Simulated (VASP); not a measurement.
# Bi4Te (Im-3m) in VASP: notebook

Runs on Bi4Te. Level: PBE. Tasks: relaxation of cell and atoms.

All numbers are computed with VASP 6.6.1; they aren't measurements. Logs are shortened: lines on timing, memory, paths and dates and some standing lists are left out, and cuts for length are marked.

### 1 The cell of the first run

The structure is cubic, space group Im-3m (No. 229). Conventional cell: a = 6.841 Å, b = 6.841 Å, c = 6.841 Å, α = 90.00°, β = 90.00°, γ = 90.00°. Within 3.9 Å of Bi (site symmetry -3m) lie 2 Te at 2.96 Å and 6 Bi at 3.42 Å. Within 3.9 Å of Te (site symmetry m-3m) lie 8 Bi at 2.96 Å.

The cell was generated, and may not be a known phase.

### 2 Relaxation of cell and atoms, PBE

Input file INCAR:

```
PREC = Accurate ; ENCUT = 600
EDIFF = 1E-7 ; ISMEAR = 0
SIGMA = 0.1 ; LREAL = False
LASPH = True ; NELM = 60
ALGO = Normal ; ISIF = 3
LWAVE = False ; LCHARG = False
GGA = PE ; IBRION = 2
NSW = 90 ; EDIFFG = -0.04
```

Input file KPOINTS:

```
regular mesh
0
Gamma
  4 4 4
```

Input file POSCAR:

```
Bi4Te
1.0
   -3.4205009300      3.4205009300      3.4205009300
    3.4205009300     -3.4205009300      3.4205009300
    3.4205009300      3.4205009300     -3.4205009300
Bi Te
4 1
Direct
    0.0000000000      0.0000000000      0.5000000000
    0.5000000000      0.0000000000      0.0000000000
    0.0000000000      0.5000000000      0.0000000000
    0.5000000000      0.5000000000      0.5000000000
    0.0000000000      0.0000000000      0.0000000000
```

Potentials or basis: VASP PAW PBE potentials, release 64 (Bi_d, Te).

Run with:

```
$ cat potpaw_PBE.64/Bi_d/POTCAR potpaw_PBE.64/Te/POTCAR > POTCAR
$ mpirun -np 1 vasp_std > vasp.out
```

OUTCAR:

```text
PREC = Accurate
   ENCUT = 600
   EDIFF = 1E-7
   ISMEAR = 0
   LREAL = False
   LASPH = True
   NELM = 60
   ISIF = 3
   GGA = PE
   IBRION = 2
   NSW = 90
   EDIFFG = -0.04

 ion  position               nearest neighbor table
   1  0.000  0.000  0.500-   5 2.96   5 2.96   4 3.42   2 3.42   3 3.42   3 3.42   2 3.42   4 3.42

   2  0.500  0.000  0.000-   5 2.96   5 2.96   4 3.42   1 3.42   4 3.42   3 3.42   1 3.42   3 3.42

   3  0.000  0.500  0.000-   5 2.96   5 2.96   4 3.42   1 3.42   2 3.42   1 3.42   4 3.42   2 3.42

   4  0.500  0.500  0.500-   5 2.96   5 2.96   3 3.42   1 3.42   2 3.42   3 3.42   1 3.42   2 3.42

   5  0.000  0.000  0.000-   1 2.96   2 2.96   3 2.96   4 2.96   1 2.96   3 2.96   2 2.96   4 2.96

  LATTYP: Found a body centered cubic cell.
 ALAT       =     6.8410018600

  Lattice vectors:

 A1 = (  -3.4205009300,   3.4205009300,   3.4205009300)
 A2 = (   3.4205009300,  -3.4205009300,   3.4205009300)
 A3 = (   3.4205009300,   3.4205009300,  -3.4205009300)

Analysis of symmetry for initial positions (statically):
=====================================================================
 Subroutine PRICEL returns:
 Original cell was already a primitive cell.

 Routine SETGRP: Setting up the symmetry group for a
 body centered cubic supercell.

 Subroutine GETGRP returns: Found 48 space group operations
 (whereof 48 operations were pure point group operations)
 out of a pool of 48 trial point group operations.

The static configuration has the point symmetry O_h .

Analysis of symmetry for dynamics (positions and initial velocities):
=====================================================================
 Subroutine PRICEL returns:
 Original cell was already a primitive cell.

 Routine SETGRP: Setting up the symmetry group for a
 body centered cubic supercell.

 Subroutine GETGRP returns: Found 48 space group operations
 (whereof 48 operations were pure point group operations)
 out of a pool of 48 trial point group operations.

The dynamic configuration has the point symmetry O_h .

 Subroutine INISYM returns: Found 48 space group operations
 (whereof 48 operations are pure point group operations),
 and found     1 'primitive' translations

----------------------------------------------------------------------------------------

                                     Primitive cell

  volume of cell :     160.0771

  direct lattice vectors                    reciprocal lattice vectors
    -3.420500930  3.420500930  3.420500930     0.000000000  0.146177420  0.146177420
     3.420500930 -3.420500930  3.420500930     0.146177420  0.000000000  0.146177420
     3.420500930  3.420500930 -3.420500930     0.146177420  0.146177420  0.000000000

  length of vectors
     5.924481398  5.924481398  5.924481398     0.206726089  0.206726089  0.206726089

  position of ions in fractional coordinates (direct lattice)
     0.000000000  0.000000000  0.500000000
     0.500000000  0.000000000  0.000000000
     0.000000000  0.500000000  0.000000000
     0.500000000  0.500000000  0.500000000
     0.000000000  0.000000000  0.000000000

  ion indices of the primitive-cell ions
   primitive index   ion index
                 1           1
                 2           2
                 3           3
                 4           4
                 5           5

----------------------------------------------------------------------------------------

 KPOINTS: regular mesh

Automatic generation of k-mesh.
 Grid dimensions read from file:
 generate k-points for:    4    4    4

 Generating k-lattice:

  Cartesian coordinates                     Fractional coordinates (reciprocal lattice)
     0.000000000  0.036544355  0.036544355     0.250000000  0.000000000  0.000000000
     0.036544355  0.000000000  0.036544355     0.000000000  0.250000000  0.000000000
     0.036544355  0.036544355  0.000000000     0.000000000  0.000000000  0.250000000

  Length of vectors
     0.051681522  0.051681522  0.051681522

  Shift w.r.t. Gamma in fractional coordinates (k-lattice)
     0.000000000  0.000000000  0.000000000

 Subroutine IBZKPT returns following result:
 ===========================================

 Found      8 irreducible k-points:

 Following reciprocal coordinates:
            Coordinates               Weight
  0.000000  0.000000  0.000000      1.000000
  0.250000  0.000000  0.000000     12.000000
  0.500000  0.000000  0.000000      6.000000
  0.250000  0.250000  0.000000     24.000000
  0.250000  0.250000  0.250000      2.000000
 -0.250000  0.250000  0.250000      6.000000
  0.500000  0.500000  0.250000     12.000000
  0.500000  0.500000  0.500000      1.000000
   k-points           NKPTS =      8   k-points in BZ     NKDIM =      8   number of bands    NBANDS=     39
   number of dos      NEDOS =    301   number of ions     NIONS =      5
   total plane-waves  NPLWV = 110592
   dimension x,y,z NGX =    48 NGY =   48 NGZ =   48
   dimension x,y,z NGXF=    96 NGYF=   96 NGZF=   96
   ions per type =               4   1
   NGX,Y,Z   is equivalent  to a cutoff of  13.47, 13.47, 13.47 a.u.
   NGXF,Y,Z  is equivalent  to a cutoff of  26.94, 26.94, 26.94 a.u.
 SYSTEM =  unknown system
   PREC   = accura    normal or accurate (medium, high low for compatibility)
   ISTART =      0    job   : 0-new  1-cont  2-samecut
   ICHARG =      2    charge: 1-file 2-atom 10-const
   ISPIN  =      1    spin polarized calculation?
   LNONCOLLINEAR =      F non collinear calculations
   LSORBIT =      F    spin-orbit coupling
   LASPH  =      T    aspherical Exc in radial PAW
   ENCUT  =  600.0 eV  44.10 Ry    6.64 a.u.  11.83 11.83 11.83*2*pi/ulx,y,z
   NELM   =     60;   NELMIN=  2; NELMDL= -5     # of ELM steps
   EDIFF  = 0.1E-06   stopping-criterion for ELM
   LREAL  =      F    real-space projection
   EDIFFG = -.4E-01   stopping-criterion for IOM
   NSW    =     90    number of steps for IOM
   IBRION =      2    ionic relax: 0-MD 1-quasi-New 2-CG
   NFREE  =      1    steps in history (QN), initial steepest desc. (CG)
   ISIF   =      3    stress and relaxation
   ISYM   =      2    0-nonsym 1-usesym 2-fastsym
   POTIM  = 0.5000    time-step for ionic-motion
   TEBEG  =    0.0;   TEEND  =   0.0 temperature during run
   PSTRESS=    0.0 pullay stress
   NELECT =      66.0000    total number of electrons
   NUPDOWN=      -1.0000    fix difference up-down
   EMIN   =  10.00;   EMAX   =-10.00  energy-range for DOS
   EFERMI =   0.00;   METHOD = LEGACY
   ISMEAR =     0;   SIGMA  =   0.10  broadening in eV -4-tet -1-fermi 0-gaus
   EFERMI_NEDOS =   21; number of points for ismear=-14 and -15
   IALGO  =     38    algorithm
   IMIX   =      4    mixing-type and parameters
     AMIX     =   0.40;   BMIX     =  1.00
     AMIX_MAG =   1.60;   BMIX_MAG =  1.00
  volume/ion in A,a.u.               =      32.02       216.05
  Fermi-wavevector in a.u.,A,eV,Ry     =   1.218465  2.302565 20.199988  1.484657
  Thomas-Fermi vector in A             =   2.353751
   LORBIT       =      0    0 simple, 1 ext, 2 COOP (PROOUT), +10 PAW based schemes
   GGA     = PE    functional components
   LHFCALC =     F    Hartree Fock is set to
   AEXX    =    0.0000 exact exchange contribution
   IVDW    =     0    specifies the selected vdW correction
   LEPSILON=     F    determine dielectric tensor
   LRPA    =     F    only Hartree local field effects (RPA)
 conjugate gradient relaxation of ions
 non-spin polarized calculation
 Gauss-broadening in eV      SIGMA  =   0.10
  energy-cutoff  :      600.00
  volume of cell :      160.08
 maximum number of plane-waves:      5425
   NGX = 23   NGY = 23   NGZ = 23

--------------------------------------- Ionic step        1  -------------------------------------------

 number of electron      65.9999999 magnetization

 Free energy of the ion-electron system (eV)
  ---------------------------------------------------
  ext. energy  EPLUGINS =         0.00000000
  ---------------------------------------------------
  free energy    TOTEN  =       -16.59393129 eV

  energy without entropy =      -16.58314622  energy(sigma->0) =      -16.58853875

------------------------ aborting loop because EDIFF is reached ----------------------------------------

  FORCE on cell =-STRESS in cart. coord.  units (eV):
  Direction    XX          YY          ZZ          XY          YZ          ZX
  --------------------------------------------------------------------------------------
  -------------------------------------------------------------------------------------
  Total        9.8973395      9.8973395      9.8973395      0.0000000      0.0000000     -0.0000000
  in kB       99.0603643     99.0603643     99.0603643      0.0000000      0.0000000     -0.0000000
  external PRESSURE =      99.0603643 kB  Pullay stress =       0.0000000 kB
[... 24 lines left out ...]
  energy  without entropy=      -16.5831462211  energy(sigma->0) =      -16.58853875

--------------------------------------- Ionic step        2  -------------------------------------------

 number of electron      65.9999969 magnetization

 E-fermi :   4.4758     XC(G=0):  -8.6010

 val. band max:        4.3710675423   @ k =   0.2500   0.0000   0.0000
 cond. band min:       4.4799720598   @ k =   0.2500   0.0000   0.0000
 fundamental gap:      0.1089045174
 Fermi energy:         4.4757631740

 k-point     1 :       0.0000    0.0000    0.0000
  band No.  band energies     occupation
      1     -18.4528      2.00000
      2     -18.4381      2.00000
      3     -18.4381      2.00000
      4     -18.4133      2.00000
      5     -18.4133      2.00000
      6     -18.4133      2.00000
[... 361 lines left out ...]
  energy  without entropy=      -17.0501017657  energy(sigma->0) =      -17.05969808

--------------------------------------- Ionic step        3  -------------------------------------------

 number of electron      66.0000017 magnetization

 Free energy of the ion-electron system (eV)
  ---------------------------------------------------
  ext. energy  EPLUGINS =         0.00000000
  ---------------------------------------------------
  free energy    TOTEN  =       -17.34375711 eV

  energy without entropy =      -17.32909646  energy(sigma->0) =      -17.33642679

 E-fermi :   5.5419     XC(G=0):  -9.0755

 val. band max:        5.5206315815   @ k =   0.2500   0.0000   0.0000
 cond. band min:       5.6650616769   @ k =   0.5000   0.0000   0.0000
 fundamental gap:      0.1444300954
 Fermi energy:         5.5418691400

 k-point     1 :       0.0000    0.0000    0.0000
  band No.  band energies     occupation
      1     -17.4029      2.00000
      2     -17.3831      2.00000
      3     -17.3831      2.00000
      4     -17.3392      2.00000
      5     -17.3392      2.00000
      6     -17.3392      2.00000
[... 357 lines left out ...]
  FREE ENERGIE OF THE ION-ELECTRON SYSTEM (eV)
  ---------------------------------------------------
  free  energy   TOTEN  =       -17.3437571082 eV

  energy  without entropy=      -17.3290964638  energy(sigma->0) =      -17.33642679

 reached required accuracy - stopping structural energy minimisation
```

It took 6.3 min on 1 thread of Oxide Virtual Turin-like, shared host; peak memory 0.32 GiB.

What came out:

```
Free energy                           : -17.3438 eV
Relaxed volume                        : 37.68 Å³/atom
Relaxed cell                          : a = 6.255 Å, b = 6.255 Å, c = 6.255 Å, α = 109.47°, β = 109.47°, γ = 109.47°
Space group after relaxing (to 0.1 Å) : Im-3m (No. 229)
Energy gained by relaxing             : 150.0 meV/atom
Ionic steps                           : 3
Pressure after relaxing               : 0.0 GPa
Band gap on the k mesh                : zero (bands 33 and 34 overlap by 1.75 eV)
```

Step by step:
```
step  energy change (eV)  largest force (eV/Å)  pressure (GPa)  volume (Å³)
   1              0.0000                0.0000            9.91       160.08
   2             -0.4754                0.0000           -3.58       210.46
   3             -0.7498                0.0000            0.00       188.39
```

Final structure:
```xyz
5
Lattice="-3.6113 3.6113 3.6113 3.6113 -3.6113 3.6113 3.6113 3.6113 -3.6113" Properties=species:S:1:pos:R:3 pbc="T T T"
Bi    1.8057    1.8057   -1.8057
Bi   -1.8057    1.8057    1.8057
Bi    1.8057   -1.8057    1.8057
Bi    1.8057    1.8057    1.8057
Te    0.0000    0.0000    0.0000
```

Caveat: the volume moved by over 15 % at a fixed basis, so the end points are rough; spin-orbit coupling is left out, which moves the levels of the heavy elements.

### 3 Relaxation of cell and atoms, PBE

This run uses another cell than the first one, of 37.54 Å³/atom.

Input file INCAR:

```
SYSTEM = Bi4Te
ALGO = Fast
EDIFF = 1E-6
EDIFFG = -0.01
ENCUT = 600
GGA = PE
IBRION = 2
ISIF = 3
ISMEAR = 0
LASPH = .True.
LCHARG = .False.
LREAL = .False.
LWAVE = .False.
NELM = 100
NSW = 100
PREC = Accurate
SIGMA = 0.1
```

Input file KPOINTS:

```
k-points
0
Gamma
  8 8 8
  0 0 0
```

Changes to POSCAR since step 2:

```diff
@@ -2,5 +2,5 @@
 1.0
-   -3.4205009300      3.4205009300      3.4205009300
-    3.4205009300     -3.4205009300      3.4205009300
-    3.4205009300      3.4205009300     -3.4205009300
+   -3.6067553653      3.6067553653      3.6067553653
+    3.6067553653     -3.6067553653      3.6067553653
+    3.6067553653      3.6067553653     -3.6067553653
 Bi Te
```

Potentials or basis: VASP PAW PBE potentials, release 64 (Bi_d, Te).

Run with:

```
$ cat potpaw_PBE.64/Bi_d/POTCAR potpaw_PBE.64/Te/POTCAR > POTCAR
$ mpirun -np 1 vasp_std > vasp.out
```

It took 17 min on 1 thread of Oxide Virtual Turin-like, shared host; peak memory 0.45 GiB.

The run converged. Its results:

```yaml
Free_energy: -17.1595 eV
Relaxed_volume: 37.87 Å³/atom
Relaxed_cell: a = 6.265 Å, b = 6.265 Å, c = 6.265 Å, α = 109.47°, β = 109.47°, γ = 109.47°
Space_group_after_relaxing_to_0.1_Å: Im-3m (No. 229)
Energy_gained_by_relaxing: 0.4 meV/atom
Ionic_steps: 3
Pressure_after_relaxing: 0.0 GPa
Band_gap_on_the_k_mesh: zero (bands 33 and 34 overlap by 1.89 eV)
```

The path:
| step | energy change (eV) | largest force (eV/Å) | pressure (GPa) | volume (Å³) |
| --- | --- | --- | --- | --- |
| 1 | 0.0000 | 0.0000 | 0.37 | 187.68 |
| 2 | -0.0016 | 0.0000 | -0.15 | 190.05 |
| 3 | -0.0019 | 0.0000 | -0.01 | 189.33 |

Final structure:
```yaml
crystal:
  lattice:
    - [-3.61734, 3.61734, 3.61734]
    - [3.61734, -3.61734, 3.61734]
    - [3.61734, 3.61734, -3.61734]
  atoms:
    - { symbol: Bi, position: [0.00000, 0.00000, 0.50000] }
    - { symbol: Bi, position: [0.50000, 0.00000, 0.00000] }
    - { symbol: Bi, position: [0.00000, 0.50000, 0.00000] }
    - { symbol: Bi, position: [0.50000, 0.50000, 0.50000] }
    - { symbol: Te, position: [0.00000, 0.00000, 0.00000] }
```

Levels at points of the mesh, in eV from the Fermi level:
```csv
k point,band 30,band 31,band 32,band 33,band 34,band 35,band 36,band 37
"(0.00, 0.00, 0.00)",-2.43,-2.43,0.91,0.91,0.91,2.54,2.54,3.13
"(0.50, 0.00, 0.00)",-1.88,-1.06,-0.99,-0.67,-0.32,0.12,0.23,2.08
"(0.50, 0.50, 0.50)",-1.83,-1.77,-1.77,-1.77,-0.86,2.29,2.29,2.29
```

Caveat: spin-orbit coupling is left out, which moves the levels of the heavy elements.

The gap in the log of VASP goes by the Fermi energy; the results here count the filled bands.